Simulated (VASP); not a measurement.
# TiO (P-6m2) in VASP: further runs, part 2 of 2

VASP 6.6.1.

### Step 6. Single point, PBEsol

This run uses another cell than the first one, of 9.46 Å³/atom, 0.845 times its volume.

The input, INCAR:

```
SYSTEM = TiO
PREC     = Accurate       ! precision mode
ENCUT    = 520            ! plane-wave cutoff, eV
EDIFF    = 1E-6           ! SCF threshold, eV
ISMEAR   = 0              ! smearing method
SIGMA    = 0.15           ! smearing width, eV
LREAL    = .False.        ! projectors in reciprocal space
LASPH    = .True.         ! aspherical terms in the spheres
NELM     = 100            ! most SCF steps
ALGO     = Normal         ! electronic algorithm
ISIF     = 2              ! what is computed and relaxed
LWAVE    = .False.        ! write WAVECAR
LCHARG   = .True.         ! write CHGCAR
GGA      = PS             ! functional
LELF     = .True.         ! ELF
LVHAR    = .True.       
NBANDS   = 16             ! bands
```

The input, KPOINTS:

```
Automatic mesh
0
Gamma
  18 18 16
  0 0 0
```

The input, POSCAR:

```
TiO
1.0
    2.7421000000      0.0000000000      0.0000000000
   -1.3710500000      2.3747282597      0.0000000000
    0.0000000000      0.0000000000      2.9055000000
Ti O
1 1
Direct
    0.6666666667      0.3333333333      0.0000000000
    0.0000000000      0.0000000000      0.5000000000
```

Potentials or basis: VASP PAW PBE potentials, release 64 (Ti_sv, O).

The run is started by

```console
> cat potpaw_PBE.64/Ti_sv/POTCAR potpaw_PBE.64/O/POTCAR > POTCAR
> mpirun -np 1 vasp_std > vasp.out
```

OUTCAR:

```text
SYSTEM = TiO
   PREC = Accurate
   ENCUT = 520
   EDIFF = 1E-6
   ISMEAR = 0
   LREAL = .False.
   LASPH = .True.
   NELM = 100
   ISIF = 2
   GGA = PS

 ion  position               nearest neighbor table
   1  0.667  0.333  0.000-   2 2.15   2 2.15   2 2.15   2 2.15   2 2.15   2 2.15
   2  0.000  0.000  0.500-   1 2.15   1 2.15   1 2.15   1 2.15   1 2.15   1 2.15

  LATTYP: Found a hexagonal cell.
 ALAT       =     2.7421000000
 C/A-ratio  =     1.0595893658

  Lattice vectors:

 A1 = (   2.7421000000,   0.0000000000,   0.0000000000)
 A2 = (  -1.3710500000,   2.3747282597,   0.0000000000)
 A3 = (   0.0000000000,   0.0000000000,   2.9055000000)

Analysis of symmetry for initial positions (statically):
=====================================================================
 Subroutine PRICEL returns:
 Original cell was already a primitive cell.

 Routine SETGRP: Setting up the symmetry group for a
 hexagonal supercell.

 Subroutine GETGRP returns: Found 12 space group operations
 (whereof 12 operations were pure point group operations)
 out of a pool of 24 trial point group operations.

The static configuration has the point symmetry D_3h.

Analysis of symmetry for dynamics (positions and initial velocities):
=====================================================================
 Subroutine PRICEL returns:
 Original cell was already a primitive cell.

 Routine SETGRP: Setting up the symmetry group for a
 hexagonal supercell.

 Subroutine GETGRP returns: Found 12 space group operations
 (whereof 12 operations were pure point group operations)
 out of a pool of 24 trial point group operations.

The dynamic configuration has the point symmetry D_3h.

 Subroutine INISYM returns: Found 12 space group operations
 (whereof 12 operations are pure point group operations),
 and found     1 'primitive' translations

----------------------------------------------------------------------------------------

                                     Primitive cell

  volume of cell :      18.9199

  direct lattice vectors                    reciprocal lattice vectors
     2.742100000  0.000000000  0.000000000     0.364684001  0.210550406  0.000000000
    -1.371050000  2.374728260  0.000000000     0.000000000  0.421100813  0.000000000
     0.000000000  0.000000000  2.905500000     0.000000000  0.000000000  0.344174841

  length of vectors
     2.742100000  2.742100000  2.905500000     0.421100813  0.421100813  0.344174841

  position of ions in fractional coordinates (direct lattice)
     0.666666667  0.333333333  0.000000000
     0.000000000  0.000000000  0.500000000

  ion indices of the primitive-cell ions
   primitive index   ion index
                 1           1
                 2           2

----------------------------------------------------------------------------------------

 KPOINTS: Automatic mesh

Automatic generation of k-mesh.
 Grid dimensions read from file:
 generate k-points for:   18   18   16

 Generating k-lattice:

  Cartesian coordinates                     Fractional coordinates (reciprocal lattice)
     0.020260222  0.011697245  0.000000000     0.055555556  0.000000000  0.000000000
     0.000000000  0.023394490  0.000000000     0.000000000  0.055555556  0.000000000
     0.000000000  0.000000000  0.021510928     0.000000000  0.000000000  0.062500000

  Length of vectors
     0.023394490  0.023394490  0.021510928

  Shift w.r.t. Gamma in fractional coordinates (k-lattice)
     0.000000000  0.000000000  0.000000000

 Subroutine IBZKPT returns following result:
 ===========================================

 Found    333 irreducible k-points:

 Following reciprocal coordinates:
            Coordinates               Weight
  0.000000  0.000000  0.000000      1.000000
  0.055556  0.000000  0.000000      6.000000
  0.111111  0.000000  0.000000      6.000000
  0.166667 -0.000000  0.000000      6.000000
  0.222222 -0.000000  0.000000      6.000000
  0.277778  0.000000  0.000000      6.000000
[... 16 lines left out ...]
  0.333333  0.111111  0.000000     12.000000
  0.388889  0.111111  0.000000     12.000000
 [... further k-points ...]
   k-points           NKPTS =    333   k-points in BZ     NKDIM =    333   number of bands    NBANDS=     16
   number of dos      NEDOS =    301   number of ions     NIONS =      2
   total plane-waves  NPLWV =   9600
   dimension x,y,z NGX =    20 NGY =   20 NGZ =   24
   dimension x,y,z NGXF=    40 NGYF=   40 NGZF=   48
   ions per type =               1   1
   NGX,Y,Z   is equivalent  to a cutoff of  12.13, 12.13, 13.73 a.u.
   NGXF,Y,Z  is equivalent  to a cutoff of  24.25, 24.25, 27.46 a.u.
 SYSTEM =  TiO
   PREC   = accura    normal or accurate (medium, high low for compatibility)
   ISTART =      0    job   : 0-new  1-cont  2-samecut
   ICHARG =      2    charge: 1-file 2-atom 10-const
   ISPIN  =      1    spin polarized calculation?
   LNONCOLLINEAR =      F non collinear calculations
   LSORBIT =      F    spin-orbit coupling
   LASPH  =      T    aspherical Exc in radial PAW
   ENCUT  =  520.0 eV  38.22 Ry    6.18 a.u.   5.10  5.10  5.40*2*pi/ulx,y,z
   NELM   =    100;   NELMIN=  2; NELMDL= -5     # of ELM steps
   EDIFF  = 0.1E-05   stopping-criterion for ELM
   LREAL  =      F    real-space projection
   EDIFFG = 0.1E-04   stopping-criterion for IOM
   NSW    =      0    number of steps for IOM
   IBRION =     -1    ionic relax: 0-MD 1-quasi-New 2-CG
   NFREE  =      0    steps in history (QN), initial steepest desc. (CG)
   ISIF   =      2    stress and relaxation
   ISYM   =      2    0-nonsym 1-usesym 2-fastsym
   POTIM  = 0.5000    time-step for ionic-motion
   TEBEG  =    0.0;   TEEND  =   0.0 temperature during run
   PSTRESS=    0.0 pullay stress
   NELECT =      18.0000    total number of electrons
   NUPDOWN=      -1.0000    fix difference up-down
   EMIN   =  10.00;   EMAX   =-10.00  energy-range for DOS
   EFERMI =   0.00;   METHOD = LEGACY
   ISMEAR =     0;   SIGMA  =   0.15  broadening in eV -4-tet -1-fermi 0-gaus
   EFERMI_NEDOS =   21; number of points for ismear=-14 and -15
   IALGO  =     38    algorithm
   IMIX   =      4    mixing-type and parameters
     AMIX     =   0.40;   BMIX     =  1.00
     AMIX_MAG =   1.60;   BMIX_MAG =  1.00
  volume/ion in A,a.u.               =       9.46        63.84
  Fermi-wavevector in a.u.,A,eV,Ry     =   1.610125  3.042695 35.273145  2.592503
  Thomas-Fermi vector in A             =   2.705725
   LORBIT       =      0    0 simple, 1 ext, 2 COOP (PROOUT), +10 PAW based schemes
   GGA     = PS    functional components
   LHFCALC =     F    Hartree Fock is set to
   AEXX    =    0.0000 exact exchange contribution
   IVDW    =     0    specifies the selected vdW correction
   LEPSILON=     F    determine dielectric tensor
   LRPA    =     F    only Hartree local field effects (RPA)
 non-spin polarized calculation
 Gauss-broadening in eV      SIGMA  =   0.15
  energy-cutoff  :      520.00
  volume of cell :       18.92
 maximum number of plane-waves:       521
   NGX = 11   NGY = 11   NGZ = 11

 number of electron      18.0000007 magnetization

 Free energy of the ion-electron system (eV)
  ---------------------------------------------------
  ext. energy  EPLUGINS =         0.00000000
  ---------------------------------------------------
  free energy    TOTEN  =       -18.72113784 eV

  energy without entropy =      -18.72073786  energy(sigma->0) =      -18.72093785

 E-fermi :  11.4159     XC(G=0): -13.2321

 val. band max:       11.3539174556   @ k =   0.3333   0.3333   0.0000
 cond. band min:      11.4606106647   @ k =   0.0000   0.0000   0.5000
 fundamental gap:      0.1066932091
 Fermi energy:        11.4158627301

 k-point     1 :       0.0000    0.0000    0.0000
  band No.  band energies     occupation
      1     -46.0556      2.00000
      2     -22.3924      2.00000
      3     -21.8673      2.00000
      4     -21.8673      2.00000
      5     -10.3797      2.00000
      6       5.8073      2.00000
[... 8 lines left out ...]
     15      25.5686      0.00000
     16      29.2387      0.00000
[... 419 lines left out ...]
 k-point    24 :       0.3889    0.1111    0.0000
  band No.  band energies     occupation
      1     -45.8776      2.00000
      2     -22.8454      2.00000
      3     -22.2325      2.00000
      4     -22.1568      2.00000
      5      -8.9000      2.00000
      6       2.6700      2.00000
[... 8 lines left out ...]
     15      23.9431      0.00000
     16      26.4673      0.00000

 [... further k-points ...]

------------------------ aborting loop because EDIFF is reached ----------------------------------------

  FORCE on cell =-STRESS in cart. coord.  units (eV):
  Direction    XX          YY          ZZ          XY          YZ          ZX
  --------------------------------------------------------------------------------------
  -------------------------------------------------------------------------------------
  Total        0.7449472      0.7449472     -2.0477404      0.0000000     -0.0000000      0.0000000
  in kB       63.0838238     63.0838238   -173.4073081      0.0000000     -0.0000000      0.0000000
  external PRESSURE =     -15.7465535 kB  Pullay stress =       0.0000000 kB

 VOLUME and BASIS-vectors are now :
 -----------------------------------------------------------------------------
  energy-cutoff  :      520.00
  volume of cell :       18.92
      direct lattice vectors                 reciprocal lattice vectors
     2.742100000  0.000000000  0.000000000     0.364684001  0.210550406  0.000000000
    -1.371050000  2.374728260  0.000000000     0.000000000  0.421100813  0.000000000
     0.000000000  0.000000000  2.905500000     0.000000000  0.000000000  0.344174841

 POSITION                                       TOTAL-FORCE (eV/Angst)
 -----------------------------------------------------------------------------------
      1.37105      0.79158      0.00000         0.000000      0.000000      0.000000
      0.00000      0.00000      1.45275         0.000000      0.000000      0.000000
 -----------------------------------------------------------------------------------
    total drift:                               -0.000000      0.000000      0.000000

  FREE ENERGIE OF THE ION-ELECTRON SYSTEM (eV)
  ---------------------------------------------------
  free  energy   TOTEN  =       -18.7211378411 eV

  energy  without entropy=      -18.7207378618  energy(sigma->0) =      -18.72093785
```

Run time: 3.3 min. Hardware: 1 thread of AMD EPYC 7R13, shared host; peak memory 0.18 GiB.

Results:

* Free energy: -18.7211 eV
* Pressure: -1.6 GPa
* Band gap on the k mesh: zero (band 9 reaches 11.48 eV, above the bottom of band 10 at 11.46 eV)

Stress tensor (GPa, compression positive):
```
  6.31   0.00   0.00
  0.00   6.31   0.00
  0.00   0.00 -17.34
```

Caveat: the PAW data sets were made with another functional, which shifts forces and pressure a little; semilocal functionals often make such compounds metallic where correlation or magnetic order opens a gap, which also shifts bond lengths.

### Step 7. Overview

```csv
cell,gap on the mesh (eV),pressure (GPa)
"a = 2.928, b = 2.928, c = 3.017 Å, angles 90.0, 90.0, 120.0°, 2 atoms",none,-30.5
"a = 2.882, b = 2.882, c = 3.129 Å, angles 90.0, 90.0, 120.0°, 2 atoms",-,-31.0
"a = 2.928, b = 2.928, c = 3.129 Å, angles 90.0, 90.0, 120.0°, 2 atoms",none,-34.0
"a = 2.789, b = 2.789, c = 2.794 Å, angles 90.0, 90.0, 120.0°, 2 atoms",none,0.8
"a = 2.742, b = 2.742, c = 2.905 Å, angles 90.0, 90.0, 120.0°, 2 atoms",none,-1.6
```

Alike in all rows: task single point; level PBEsol; potentials or basis VASP PAW PBE potentials, release 64 (Ti_sv, O); no spin polarisation; k mesh 18 × 18 × 16; cutoff (eV) 520; smearing gaussian 0.15 eV.

Caveats: the PAW data sets were made with another functional, which shifts forces and pressure a little; semilocal functionals often make such compounds metallic where correlation or magnetic order opens a gap, which also shifts bond lengths.

Absolute energies hang on the potentials; compare differences alone.
